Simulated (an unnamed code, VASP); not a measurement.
## Two plane-wave programs on TlPt

File POSCAR:

```
TlPt
1.0
    2.8100332500      4.8857423100      0.0025665300
   -2.8257188600      4.8947985400      0.0033121800
   -0.0006170100      0.0028097200      4.6694299200
Tl Pt
3 3
Direct
    0.4654620000      0.5184200000      0.9498540000
    0.5446480000      0.9571930000      0.0147420000
    0.0038720000      0.5154350000      0.9919260000
    0.0288230000      0.0037760000      0.0277450000
    0.3154190000      0.3464980000      0.4896500000
    0.6498480000      0.6499780000      0.4871370000
```

INCAR.step1

```
SYSTEM = TlPt
PREC     = Accurate       ! precision mode
ENCUT    = 520            ! plane-wave cutoff, eV
ISMEAR   = -1             ! smearing method
SIGMA    = 0.1            ! smearing width, eV
LREAL    = .False.        ! projectors in reciprocal space
LASPH    = .True.         ! aspherical terms in the spheres
NELM     = 100            ! most SCF steps
NBANDS   = 44             ! bands
GGA      = PE             ! functional
ALGO     = Normal         ! electronic algorithm
EDIFF    = 1E-4           ! SCF threshold, eV
LWAVE    = .True.         ! write WAVECAR
LCHARG   = .False.        ! write CHGCAR
```

File INCAR.step2:

```
SYSTEM = TlPt
PREC     = Accurate       ! precision mode
ENCUT    = 520            ! plane-wave cutoff, eV
EDIFF    = 1E-7           ! SCF threshold, eV
ISMEAR   = -1             ! smearing method
SIGMA    = 0.1            ! smearing width, eV
LREAL    = .False.        ! projectors in reciprocal space
LASPH    = .True.         ! aspherical terms in the spheres
NELM     = 100            ! most SCF steps
ALGO     = Normal         ! electronic algorithm
ISIF     = 2              ! what is computed and relaxed
LWAVE    = .False.        ! write WAVECAR
LCHARG   = .False.        ! write CHGCAR
METAGGA  = R2SCAN         ! meta-GGA
LMIXTAU  = .True.       
NBANDS   = 44             ! bands
ISTART   = 1
```

Contents of KPOINTS:

```
regular mesh
0
Gamma
  4 4 4
  0 0 0
```

Input for the unnamed code:

```yaml
crystal:
  lattice:
    - [2.81003325, 4.88574231, 0.00256653]
    - [-2.82571886, 4.89479854, 0.00331218]
    - [-0.00061701, 0.00280972, 4.66942992]
  atoms:
    - { symbol: Tl, position: [0.465462, 0.51842, 0.949854] }
    - { symbol: Tl, position: [0.544648, 0.957193, 0.014742] }
    - { symbol: Tl, position: [0.003872, 0.515435, 0.991926] }
    - { symbol: Pt, position: [0.028823, 0.003776, 0.027745] }
    - { symbol: Pt, position: [0.315419, 0.346498, 0.48965] }
    - { symbol: Pt, position: [0.649848, 0.649978, 0.487137] }
kpoints:
  mp_grid: { grid: [4, 4, 4], shift: [0.0, 0.0, 0.0] }
magnetization:
  spin_polarized: false
scf:
  occupations: { method: fermi_dirac }
  lower_state_search: "off"
  max_iter: 200
hamiltonian:
  pseudopotentials: { kind: paw }
  xc: r2scan
basis:
  ecutwfc: 500
  fft_grid_basis: typed
output:
  forces: true
  stress: true
  eigenvalues: true
  populations: true
  elf: true
  write_potential: true
  volumetric_format: npy
  dos:
    e_range: [-12, 8]
    de: 0.05
    projected: { site_lists: { Pt: [Pt], Tl: [Tl] } }
checkpoint:
  read: saved_state
```

Alike in both runs: task single point; functional r2SCAN; k mesh 4 × 4 × 4; no spin polarisation.

|  | VASP | unnamed code |
| --- | --- | --- |
| version | VASP 6.6.1 | unnamed code |
| potentials or method | VASP PAW PBE potentials, release 64 (Tl_d, Pt), cutoff 520 eV | PAW plane waves |
| occupations | fermi-dirac, width 0.1 eV | fermi-dirac |
| valence electrons in the cell | 69 | 93 |

VASP gave:

```
pressure (GPa)                                                : 11.5
traceless stress, the component that is largest in VASP (GPa) : -10.29
rms of the force components (eV/Å)                            : 1.383
```

Which values does the unnamed code return?

Pressure (GPa): 11.0; traceless stress, the component that is largest in VASP (GPa): -10.29; rms of the force components (eV/Å): 1.360.

VASP's potentials were made for PBE, not for r2SCAN. Atom by atom the forces differ by 0.025 eV/Å (rms over components). VASP's potentials hold 69 valence electrons a cell and the unnamed code's 93, so a difference there can come from the potentials and not from the codes.

Neither program's run includes spin-orbit coupling.
